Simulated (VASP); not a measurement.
Write the native input for VASP 6.6.1 that does the following.

```
Task                   : relaxation of cell and atoms
Functional             : PBE
Potentials or basis    : VASP PAW PBE potentials, release 64 (Si, B, Mo_sv)
Cutoff                 : 600 eV
k mesh                 : 12 × 12 × 12
Occupations            : gaussian, width 0.1 eV
Spin                   : no spin polarisation
Dipole correction      : no
Further INCAR settings : ALGO = Normal; EDIFF = 1e-06; IBRION = 2; EDIFFG = -0.01; NSW = 100; ISIF = 3
```

The structure of SiB4Mo lies in POSCAR:

```
SiB4Mo
1.0
    0.0000000000      2.9545370563      2.9545370563
    2.9545370563      0.0000000000      2.9545370563
    2.9545370563      2.9545370563      0.0000000000
Si B Mo
1 4 1
Direct
    0.0000000000      0.0000000000      0.0000000000
    0.6114415348      0.6114415348      0.1656753957
    0.6114415348      0.1656753957      0.6114415348
    0.1656753957      0.6114415348      0.6114415348
    0.6114415348      0.6114415348      0.6114415348
    0.2500000000      0.2500000000      0.2500000000
```

The cell was generated, and may not be a known phase.

One way to write it, as run:

INCAR

```
PREC = Accurate
ENCUT = 600
EDIFF = 1E-6
ISMEAR = 0
SIGMA = 0.1
LREAL = F
LASPH = T
NELM = 100
ALGO = Normal
ISIF = 3
LWAVE = F
LCHARG = F
GGA = PE
IBRION = 2
NSW = 100
EDIFFG = -0.01
```

KPOINTS

```
Automatic mesh
0
Gamma
  12 12 12
```

Potentials or basis: VASP PAW PBE potentials, release 64 (Si, B, Mo_sv).

Run with:

```console
$ cat potpaw_PBE.64/Si/POTCAR potpaw_PBE.64/B/POTCAR potpaw_PBE.64/Mo_sv/POTCAR > POTCAR
$ mpirun -np 1 vasp_std > vasp.out
```

Results of the run:

```yaml
Relaxed_volume: 8.57 Å³/atom
Relaxed_cell: a = 4.175 Å, b = 4.175 Å, c = 4.175 Å, α = 60.00°, β = 60.00°, γ = 60.00°
Space_group_after_relaxing_to_0.1_Å: F-43m (No. 216)
Energy_gained_by_relaxing: 0.2 meV/atom
Ionic_steps: 6
Pressure_after_relaxing: 0.0 GPa
Band_gap_on_the_k_mesh: zero (bands 15 and 16 overlap by 0.60 eV)
```

Run time: 8.3 min on 1 thread of Intel Xeon 8481C (shared host), peak memory 0.28 GiB.
